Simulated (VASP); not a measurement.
A run of VASP 6.6.1 is set up as follows.

File INCAR:

```
ALGO = Normal
EDIFF = 1E-6
ENCUT = 500
GGA = CA
GGA_COMPAT = F
ISIF = 2
ISMEAR = -1
LASPH = T
LCHARG = T
LELF = T
LREAL = F
LVHAR = T
LWAVE = F
NBANDS = 17
NELM = 120
PREC = Accurate
SIGMA = 0.1
```

File KPOINTS:

```
k-points
0
Gamma
  16 16 9
```

File POSCAR:

```
Hf
1.0
    2.2874821999      0.0000000000      0.0000000000
   -1.1437410999      1.9810176958      0.0000000000
    0.0000000000      0.0000000000      3.9527417086
Hf
2
Direct
    0.3333333333      0.6666666667      0.2500000000
    0.6666666667      0.3333333333      0.7500000000
```

Potentials or basis: VASP PAW LDA potentials, release 64 (Hf_pv).

The run is started by

```bash
$ cat potpaw_LDA.64/Hf_pv/POTCAR > POTCAR
$ mpirun -np 1 vasp_std > vasp.out
```

**Question.** Predict the band gap on the k mesh.

**Answer.** Zero (bands 10 and 11 overlap by 1.81 eV).

**Question.** Estimate the pressure.

**Answer.** 458.3 GPa.

Stress tensor (GPa, compression positive):
```
458.45   0.00   0.00
  0.00 458.45   0.00
  0.00   0.00 457.85
```

Caveat: the cell stands under pressure; spin-orbit coupling is left out, which moves the levels of the heavy elements.

Run time: the LDA single point behind this (2 atoms in its input) took 28 s of wall time on one MPI rank of Intel Xeon 8481C. The host was shared with other jobs, which can slow a run.
